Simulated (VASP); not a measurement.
# BeS (F-43m) in VASP: a series of runs

Runs on BeS. Level: r2SCAN. Tasks: relaxation of the atoms.

Everything below comes from runs of VASP 6.6.1. Logs are shortened: lines on timing, memory, paths and dates and some standing lists are left out, and cuts for length are marked.

## 1. The cell of the first run

The structure is cubic, space group F-43m (No. 216). The conventional cell has a = 4.932 Å, b = 4.932 Å, c = 4.932 Å, α = 90.00°, β = 90.00°, γ = 90.00°. Within 2.8 Å of Be (site symmetry -43m) lie 4 S at 2.14 Å. S (site symmetry -43m) has 4 Be at 2.14 Å within 2.8 Å.

## 2. Relaxation of the atoms, r2SCAN

POSCAR

```
BeS
1.0
    0.0000000000      2.4661366100      2.4661366100
    2.4661366100      0.0000000000      2.4661366100
    2.4661366100      2.4661366100      0.0000000000
Be S
1 1
Direct
    0.0000000000      0.0000000000      0.0000000000
    0.2500000000      0.2500000000      0.2500000000
```

INCAR.step1

```
ALGO     = Normal         # electronic algorithm
EDIFF    = 1E-4           # SCF threshold, eV
ENCUT    = 520            # plane-wave cutoff, eV
GGA      = PE             # functional
ISMEAR   = -1             # smearing method
LASPH    = True           # aspherical terms in the spheres
LCHARG   = False          # write CHGCAR
LREAL    = False          # projectors in reciprocal space
LWAVE    = True           # write WAVECAR
NELM     = 80             # most SCF steps
PREC     = Accurate       # precision mode
SIGMA    = 0.02           # smearing width, eV
```

INCAR.step2

```
ALGO     = Normal         # electronic algorithm
EDIFF    = 1E-6           # SCF threshold, eV
EDIFFG   = -0.01          # ionic threshold
ENCUT    = 520            # plane-wave cutoff, eV
IBRION   = 2              # ionic algorithm
ISIF     = 2              # what is computed and relaxed
ISMEAR   = -1             # smearing method
ISTART   = 1            
LASPH    = True           # aspherical terms in the spheres
LCHARG   = False          # write CHGCAR
LMIXTAU  = True         
LREAL    = False          # projectors in reciprocal space
LWAVE    = False          # write WAVECAR
METAGGA  = R2SCAN         # meta-GGA
NELM     = 80             # most SCF steps
NSW      = 50             # ionic steps
PREC     = Accurate       # precision mode
SIGMA    = 0.02           # smearing width, eV
```

KPOINTS

```
k-points
0
Gamma
  10 10 10
```

Potentials or basis: VASP PAW PBE potentials, release 64 (Be, S).

Started as:

```console
cat potpaw_PBE.64/Be/POTCAR potpaw_PBE.64/S/POTCAR > POTCAR
cp INCAR.step1 INCAR
mpirun -np 1 vasp_std > vasp.out
cp INCAR.step2 INCAR
mpirun -np 1 vasp_std > vasp.out
```

OUTCAR:

```text
EDIFF = 1E-6
   EDIFFG = -0.01
   ENCUT = 520
   IBRION = 2
   ISIF = 2
   ISMEAR = -1
   ISTART = 1
   LASPH = True
   LREAL = False
   METAGGA = R2SCAN
   NELM = 80
   NSW = 50
   PREC = Accurate

 ion  position               nearest neighbor table
   1  0.000  0.000  0.000-   2 2.14   2 2.14   2 2.14   2 2.14
   2  0.250  0.250  0.250-   1 2.14   1 2.14   1 2.14   1 2.14

  LATTYP: Found a face centered cubic cell.
 ALAT       =     4.9322732200

  Lattice vectors:

 A1 = (   0.0000000000,   2.4661366100,   2.4661366100)
 A2 = (   2.4661366100,   0.0000000000,   2.4661366100)
 A3 = (   2.4661366100,   2.4661366100,   0.0000000000)

Analysis of symmetry for initial positions (statically):
=====================================================================
 Subroutine PRICEL returns:
 Original cell was already a primitive cell.

 Routine SETGRP: Setting up the symmetry group for a
 face centered cubic supercell.

 Subroutine GETGRP returns: Found 24 space group operations
 (whereof 24 operations were pure point group operations)
 out of a pool of 48 trial point group operations.

The static configuration has the point symmetry T_d .

Analysis of symmetry for dynamics (positions and initial velocities):
=====================================================================
 Subroutine PRICEL returns:
 Original cell was already a primitive cell.

 Routine SETGRP: Setting up the symmetry group for a
 face centered cubic supercell.

 Subroutine GETGRP returns: Found 24 space group operations
 (whereof 24 operations were pure point group operations)
 out of a pool of 48 trial point group operations.

The dynamic configuration has the point symmetry T_d .

 Subroutine INISYM returns: Found 24 space group operations
 (whereof 24 operations are pure point group operations),
 and found     1 'primitive' translations

----------------------------------------------------------------------------------------

                                     Primitive cell

  volume of cell :      29.9972

  direct lattice vectors                    reciprocal lattice vectors
     0.000000000  2.466136610  2.466136610    -0.202746270  0.202746270  0.202746270
     2.466136610  0.000000000  2.466136610     0.202746270 -0.202746270  0.202746270
     2.466136610  2.466136610  0.000000000     0.202746270  0.202746270 -0.202746270

  length of vectors
     3.487643841  3.487643841  3.487643841     0.351166841  0.351166841  0.351166841

  position of ions in fractional coordinates (direct lattice)
     0.000000000  0.000000000  0.000000000
     0.250000000  0.250000000  0.250000000

  ion indices of the primitive-cell ions
   primitive index   ion index
                 1           1
                 2           2

----------------------------------------------------------------------------------------

 KPOINTS: k-points

Automatic generation of k-mesh.
 Grid dimensions read from file:
 generate k-points for:   10   10   10

 Generating k-lattice:

  Cartesian coordinates                     Fractional coordinates (reciprocal lattice)
    -0.020274627  0.020274627  0.020274627     0.100000000  0.000000000  0.000000000
     0.020274627 -0.020274627  0.020274627     0.000000000  0.100000000  0.000000000
     0.020274627  0.020274627 -0.020274627     0.000000000  0.000000000  0.100000000

  Length of vectors
     0.035116684  0.035116684  0.035116684

  Shift w.r.t. Gamma in fractional coordinates (k-lattice)
     0.000000000  0.000000000  0.000000000

 Subroutine IBZKPT returns following result:
 ===========================================

 Found     47 irreducible k-points:

 Following reciprocal coordinates:
            Coordinates               Weight
  0.000000  0.000000  0.000000      1.000000
  0.100000  0.000000  0.000000      8.000000
  0.200000  0.000000  0.000000      8.000000
  0.300000  0.000000  0.000000      8.000000
  0.400000  0.000000  0.000000      8.000000
  0.500000  0.000000  0.000000      4.000000
[... 16 lines left out ...]
  0.300000  0.300000  0.000000      6.000000
  0.400000  0.300000  0.000000     24.000000
 [... further k-points ...]
   k-points           NKPTS =     47   k-points in BZ     NKDIM =     47   number of bands    NBANDS=      8
   number of dos      NEDOS =    301   number of ions     NIONS =      2
   total plane-waves  NPLWV =  21952
   dimension x,y,z NGX =    28 NGY =   28 NGZ =   28
   dimension x,y,z NGXF=    56 NGYF=   56 NGZF=   56
   ions per type =               1   1
   NGX,Y,Z   is equivalent  to a cutoff of  13.35, 13.35, 13.35 a.u.
   NGXF,Y,Z  is equivalent  to a cutoff of  26.69, 26.69, 26.69 a.u.
 SYSTEM =  unknown system
   PREC   = accura    normal or accurate (medium, high low for compatibility)
   ISTART =      1    job   : 0-new  1-cont  2-samecut
   ICHARG =      0    charge: 1-file 2-atom 10-const
   ISPIN  =      1    spin polarized calculation?
   LNONCOLLINEAR =      F non collinear calculations
   LSORBIT =      F    spin-orbit coupling
   LASPH  =      T    aspherical Exc in radial PAW
   ENCUT  =  520.0 eV  38.22 Ry    6.18 a.u.   6.48  6.48  6.48*2*pi/ulx,y,z
   NELM   =     80;   NELMIN=  2; NELMDL=  0     # of ELM steps
   EDIFF  = 0.1E-05   stopping-criterion for ELM
   LREAL  =      F    real-space projection
   EDIFFG = -.1E-01   stopping-criterion for IOM
   NSW    =     50    number of steps for IOM
   IBRION =      2    ionic relax: 0-MD 1-quasi-New 2-CG
   NFREE  =      1    steps in history (QN), initial steepest desc. (CG)
   ISIF   =      2    stress and relaxation
   ISYM   =      2    0-nonsym 1-usesym 2-fastsym
   POTIM  = 0.5000    time-step for ionic-motion
   TEBEG  =    0.0;   TEEND  =   0.0 temperature during run
   PSTRESS=    0.0 pullay stress
   NELECT =       8.0000    total number of electrons
   NUPDOWN=      -1.0000    fix difference up-down
   EMIN   =  10.00;   EMAX   =-10.00  energy-range for DOS
   EFERMI =   0.00;   METHOD = LEGACY
   ISMEAR =    -1;   SIGMA  =   0.02  broadening in eV -4-tet -1-fermi 0-gaus
   EFERMI_NEDOS =   21; number of points for ismear=-14 and -15
   IALGO  =     38    algorithm
   IMIX   =      4    mixing-type and parameters
     AMIX     =   0.40;   BMIX     =  1.00
     AMIX_MAG =   1.60;   BMIX_MAG =  1.00
  volume/ion in A,a.u.               =      15.00       101.22
  Fermi-wavevector in a.u.,A,eV,Ry     =   1.053766  1.991330 15.108232  1.110424
  Thomas-Fermi vector in A             =   2.188901
   LORBIT       =      0    0 simple, 1 ext, 2 COOP (PROOUT), +10 PAW based schemes
   METAGGA = R2SCAN    functional components
   LHFCALC =     F    Hartree Fock is set to
   AEXX    =    0.0000 exact exchange contribution
   IVDW    =     0    specifies the selected vdW correction
   LEPSILON=     F    determine dielectric tensor
   LRPA    =     F    only Hartree local field effects (RPA)
 conjugate gradient relaxation of ions
 non-spin polarized calculation
  energy-cutoff  :      520.00
  volume of cell :       30.00
 maximum number of plane-waves:       869
 NGX is ok and might be reduce to    28

 number of electron       7.9999999 magnetization

 Free energy of the ion-electron system (eV)
  ---------------------------------------------------
  ext. energy  EPLUGINS =         0.00000000
  ---------------------------------------------------
  free energy    TOTEN  =       -14.77573477 eV

  energy without entropy =      -14.77573477  energy(sigma->0) =      -14.77573477

 E-fermi :   3.9082     XC(G=0):  -9.9661

 val. band max:        3.4548104641   @ k =   0.0000   0.0000   0.0000
 cond. band min:       7.1353484676   @ k =   0.5000   0.5000   0.0000
 fundamental gap:      3.6805380035
 Fermi energy:         3.9082262742

 k-point     1 :       0.0000    0.0000    0.0000
  band No.  band energies     occupation
      1     -10.5004      2.00000
      2       3.4548      2.00000
      3       3.4548      2.00000
      4       3.4548      2.00000
      5       9.6949      0.00000
      6       9.7364      0.00000
      7       9.7364      0.00000
      8       9.7364      0.00000

 k-point     2 :       0.1000    0.0000    0.0000
  band No.  band energies     occupation
      1     -10.3889      2.00000
      2       2.6677      2.00000
      3       3.3317      2.00000
      4       3.3317      2.00000
      5       9.6032      0.00000
      6       9.9705      0.00000
      7       9.9705      0.00000
      8      10.6255      0.00000

 k-point     3 :       0.2000    0.0000    0.0000
  band No.  band energies     occupation
      1     -10.0721      2.00000
      2       1.0721      2.00000
      3       3.0468      2.00000
      4       3.0468      2.00000
      5       9.5343      0.00000
      6      10.4462      0.00000
      7      10.4462      0.00000
      8      12.2983      0.00000

 k-point     4 :       0.3000    0.0000    0.0000
  band No.  band energies     occupation
      1      -9.6146      2.00000
      2      -0.5261      2.00000
      3       2.7494      2.00000
      4       2.7494      2.00000
      5       9.4554      0.00000
      6      10.7026      0.00000
      7      10.7026      0.00000
      8      13.9210      0.00000

 k-point     5 :       0.4000    0.0000    0.0000
  band No.  band energies     occupation
      1      -9.1633      2.00000
      2      -1.7199      2.00000
      3       2.5406      2.00000
      4       2.5406      2.00000
      5       9.3925      0.00000
      6      10.6640      0.00000
      7      10.6640      0.00000
      8      14.9603      0.00000

 k-point     6 :       0.5000    0.0000    0.0000
  band No.  band energies     occupation
      1      -8.9618      2.00000
      2      -2.1766      2.00000
      3       2.4668      2.00000
      4       2.4668      2.00000
      5       9.3686      0.00000
      6      10.6091      0.00000
      7      10.6091      0.00000
      8      15.2541      0.00000

 k-point     7 :       0.1000    0.1000    0.0000
  band No.  band energies     occupation
      1     -10.3517      2.00000
      2       2.8117      2.00000
      3       3.0844      2.00000
      4       3.0844      2.00000
      5       9.3931      0.00000
      6      10.3492      0.00000
      7      10.3492      0.00000
      8      10.5057      0.00000
[... 133 lines left out ...]
 k-point    20 :      -0.4000    0.2000    0.0000
  band No.  band energies     occupation
      1      -8.7554      2.00000
      2      -1.6765      2.00000
      3       0.7815      2.00000
      4       2.0391      2.00000
      5       9.4403      0.00000
      6      11.7954      0.00000
      7      12.0830      0.00000
      8      14.6527      0.00000

 k-point    21 :      -0.3000    0.2000    0.0000
  band No.  band energies     occupation
      1      -9.0335      2.00000
      2      -1.0859      2.00000
      3       0.7669      2.00000
      4       2.4012      2.00000
      5       9.8985      0.00000
      6      11.7211      0.00000
      7      11.7527      0.00000
      8      13.6587      0.00000

 k-point    22 :      -0.2000    0.2000    0.0000
  band No.  band energies     occupation
      1      -9.4596      2.00000
      2      -0.2018      2.00000
      3       1.2181      2.00000
      4       2.8040      2.00000
      5      10.3020      0.00000
      6      11.1319      0.00000
      7      11.3806      0.00000
      8      12.6243      0.00000

 k-point    23 :       0.3000    0.3000    0.0000
  band No.  band energies     occupation
      1      -9.3186      2.00000
      2       0.0744      2.00000
      3       1.5791      2.00000
      4       1.5791      2.00000
      5       8.1184      0.00000
      6       9.9384      0.00000
      7      13.7248      0.00000
      8      13.7248      0.00000

 k-point    24 :       0.4000    0.3000    0.0000
  band No.  band energies     occupation
      1      -8.9633      2.00000
      2      -0.6372      2.00000
      3       1.1113      2.00000
      4       1.3604      2.00000
      5       8.0820      0.00000
      6       9.8182      0.00000
      7      14.1675      0.00000
      8      14.3265      0.00000

 [... further k-points ...]

------------------------ aborting loop because EDIFF is reached ----------------------------------------

  FORCE on cell =-STRESS in cart. coord.  units (eV):
  Direction    XX          YY          ZZ          XY          YZ          ZX
  --------------------------------------------------------------------------------------
  -------------------------------------------------------------------------------------
  Total       -0.6176592     -0.6176592     -0.6176592      0.0000000     -0.0000000      0.0000000
  in kB      -32.9896822    -32.9896822    -32.9896822      0.0000000     -0.0000000      0.0000000
  external PRESSURE =     -32.9896822 kB  Pullay stress =       0.0000000 kB

 VOLUME and BASIS-vectors are now :
 -----------------------------------------------------------------------------
  energy-cutoff  :      520.00
  volume of cell :       30.00
      direct lattice vectors                 reciprocal lattice vectors
     0.000000000  2.466136610  2.466136610    -0.202746270  0.202746270  0.202746270
     2.466136610  0.000000000  2.466136610     0.202746270 -0.202746270  0.202746270
     2.466136610  2.466136610  0.000000000     0.202746270  0.202746270 -0.202746270

 POSITION                                       TOTAL-FORCE (eV/Angst)
 -----------------------------------------------------------------------------------
      0.00000      0.00000      0.00000         0.000000     -0.000000      0.000000
      1.23307      1.23307      1.23307        -0.000000      0.000000     -0.000000
 -----------------------------------------------------------------------------------
    total drift:                                0.000000      0.000000      0.000000

  FREE ENERGIE OF THE ION-ELECTRON SYSTEM (eV)
  ---------------------------------------------------
  free  energy   TOTEN  =       -14.7757347657 eV

  energy  without entropy=      -14.7757347657  energy(sigma->0) =      -14.77573477

 reached required accuracy - stopping structural energy minimisation
```

Wall time 24 s (1 thread of Intel Xeon 6975P-C (Granite Rapids), shared host); peak memory 0.16 GiB.

Results:

* Free energy: -14.7757 eV
* Pressure after relaxing: -3.3 GPa
* Band gap on the k mesh: 3.68 eV (least direct gap 6.22 eV)

Final structure:
```
Be S
1.0
     0.00000    2.46614    2.46614
     2.46614    0.00000    2.46614
     2.46614    2.46614    0.00000
Be S
1 1
Direct
  0.00000 0.00000 0.00000
  0.25000 0.25000 0.25000
```

Caveat: the relaxation stopped at its first step, so nothing moved; the PAW data sets were made with another functional, which shifts forces and pressure a little.

## 3. Relaxation of the atoms, r2SCAN

This run uses another cell than the first one, of 15.29 Å³/atom.

POSCAR

```
BeS
1.0
    0.0000000000      2.4818449100      2.4818449100
    2.4818449100      0.0000000000      2.4818449100
    2.4818449100      2.4818449100      0.0000000000
Be S
1 1
Direct
    0.0000000000      0.0000000000      0.0000000000
    0.2500000000      0.2500000000      0.2500000000
```

INCAR.step1

```
SYSTEM = BeS
PREC     = Accurate       ! precision mode
ENCUT    = 520            ! plane-wave cutoff, eV
ISMEAR   = -1             ! smearing method
SIGMA    = 0.02           ! smearing width, eV
LREAL    = .False.        ! projectors in reciprocal space
LASPH    = .True.         ! aspherical terms in the spheres
NELM     = 60             ! most SCF steps
GGA      = PE             ! functional
ALGO     = Normal         ! electronic algorithm
EDIFF    = 1E-4           ! SCF threshold, eV
LWAVE    = .True.         ! write WAVECAR
LCHARG   = .False.        ! write CHGCAR
```

INCAR.step2

```
SYSTEM = BeS
PREC     = Accurate       ! precision mode
ENCUT    = 520            ! plane-wave cutoff, eV
EDIFF    = 1E-6           ! SCF threshold, eV
ISMEAR   = -1             ! smearing method
SIGMA    = 0.02           ! smearing width, eV
LREAL    = .False.        ! projectors in reciprocal space
LASPH    = .True.         ! aspherical terms in the spheres
NELM     = 60             ! most SCF steps
ALGO     = Normal         ! electronic algorithm
ISIF     = 2              ! what is computed and relaxed
LWAVE    = .False.        ! write WAVECAR
LCHARG   = .False.        ! write CHGCAR
METAGGA  = R2SCAN         ! meta-GGA
LMIXTAU  = .True.       
IBRION   = 2              ! ionic algorithm
NSW      = 50             ! ionic steps
EDIFFG   = -0.01          ! ionic threshold
ISTART   = 1
```

KPOINTS

```
regular mesh
0
Gamma
  10 10 10
  0 0 0
```

Potentials or basis: VASP PAW PBE potentials, release 64 (Be, S).

Started as:

```console
cat potpaw_PBE.64/Be/POTCAR potpaw_PBE.64/S/POTCAR > POTCAR
cp INCAR.step1 INCAR
mpirun -np 1 vasp_std > vasp.out
cp INCAR.step2 INCAR
mpirun -np 1 vasp_std > vasp.out
```

Wall time 24 s (1 thread of Intel Xeon 6975P-C (Granite Rapids), shared host); peak memory 0.15 GiB.

The run converged. Its results:

```yaml
Free_energy: -14.7612 eV
Pressure_after_relaxing: -4.9 GPa
Band_gap_on_the_k_mesh: 3.72 eV (least direct gap 6.08 eV)
```

Final structure:
```
CELL_PARAMETERS angstrom
0.00000 2.48184 2.48184
2.48184 0.00000 2.48184
2.48184 2.48184 0.00000
ATOMIC_POSITIONS crystal
Be 0.00000 0.00000 0.00000
S 0.25000 0.25000 0.25000
```

Levels at points of the mesh, in eV from the valence-band top:
```tsv
k point	band 1	band 2	band 3	band 4	band 5	band 6	band 7	band 8
(0.00, 0.00, 0.00)	-13.83	0.00	0.00	0.00	6.08	6.29	6.29	6.29
(0.50, 0.00, 0.00)	-12.34	-5.51	-0.96	-0.96	5.84	7.16	7.16	11.70
(0.50, 0.50, 0.00)	-11.84	-4.83	-2.48	-2.48	3.72	5.43	13.30	13.30
```

Caveat: the relaxation stopped at its first step, so nothing moved; the PAW data sets were made with another functional, which shifts forces and pressure a little. A k mesh can miss the band edges.
